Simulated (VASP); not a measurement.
BN, 4 atoms in the cell. Symmetry: P6_3mc, No. 186, hexagonal system. The conventional cell has a = 2.539 Å, b = 2.539 Å, c = 4.266 Å, α = 90.00°, β = 90.00°, γ = 120.00°. B (site symmetry 3m) has 4 N at 1.56 to 1.60 Å within 2.1 Å. Within 2.1 Å of N (site symmetry 3m) lie 4 B at 1.56 to 1.60 Å. 

* Program: VASP 6.6.1
* Task: single point
* Functional: PBEsol
* Potentials or basis: VASP PAW PBE potentials, release 64 (B, N)
* Cutoff: 600 eV
* k mesh: 9 × 9 × 6
* Occupations: gaussian, width 0.01 eV
* Spin: no spin polarisation
* Dipole correction: no
* Further INCAR settings: ALGO = Normal; EDIFF = 1e-06; NBANDS = 16

Potentials or basis: VASP PAW PBE potentials, release 64 (B, N).

The run is started by

```bash
$ cat potpaw_PBE.64/B/POTCAR potpaw_PBE.64/N/POTCAR > POTCAR
$ mpirun -np 1 vasp_std > vasp.out
```

Hardware: 1 thread of Intel Xeon 8259CL, on a shared host.

**Question.** Estimate the wall time of this run.

**Answer.** Run time: 28 s on 1 thread of Intel Xeon 8259CL (shared host), peak memory 0.14 GiB. Counts: scf iterations 12, k points 48.
